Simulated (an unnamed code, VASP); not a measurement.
**Pb: VASP beside the unnamed code**

```
Pb
1.0
     0.00000    3.54217    3.43900
     3.54217    0.00000    3.43900
     3.54217    3.54217    0.00000
Pb
2
Direct
  0.00000 0.00000 0.00000
  0.25000 0.25000 0.25000
```

Change from the starting cell: equal xx and yy strain of +3 %, crystal datasets.

Alike in both runs: task electric field gradients; functional LDA; k mesh 8 × 8 × 8; occupations fermi-dirac, width 0.05 eV; no spin polarisation.

```csv
,VASP,unnamed code
version,VASP 6.6.1,unnamed code
potentials or method,"VASP PAW LDA potentials, release 64 (Pb_d), cutoff 520 eV","all-electron PAW with datasets made for the crystal, scalar-relativistic"
```

|  | VASP | unnamed code | unnamed code less VASP |
| --- | --- | --- | --- |
| pressure (GPa) | -2.3 | -2.3 | 0.00 |
| traceless stress, the component that is largest in VASP (GPa) | 0.27 | 0.27 | 0.000 |
| size of Vzz on the site where it differs most (V/Å²) | 21.6 | 22.7 | +1.10 |

LDA's correlation is that of Perdew and Zunger in VASP and of Perdew and Wang (1992) in the unnamed code. The unnamed code ran all-electron here, and VASP with PAW potentials.

Neither program's run includes spin-orbit coupling.

Cost of the runs:

|  | VASP | unnamed code |
| --- | --- | --- |
| wall time | not given | 6.5 s |
| run on | 1 core | 1 thread |
| processor | Intel Xeon 8259CL | Intel Xeon Platinum 8488C (Sapphire Rapids) |
| launch command | `mpirun -np 1 vasp_std > vasp.out` | `dft run input.yaml --threads 1 --pin off --max-ram 3072MiB --backend cpu --events-out ev --progress --plain --runs-dir out` |

Each run was timed once on a host shared with other jobs, which can slow it. A run may also have computed things that aren't shown. The unnamed code was a development build.
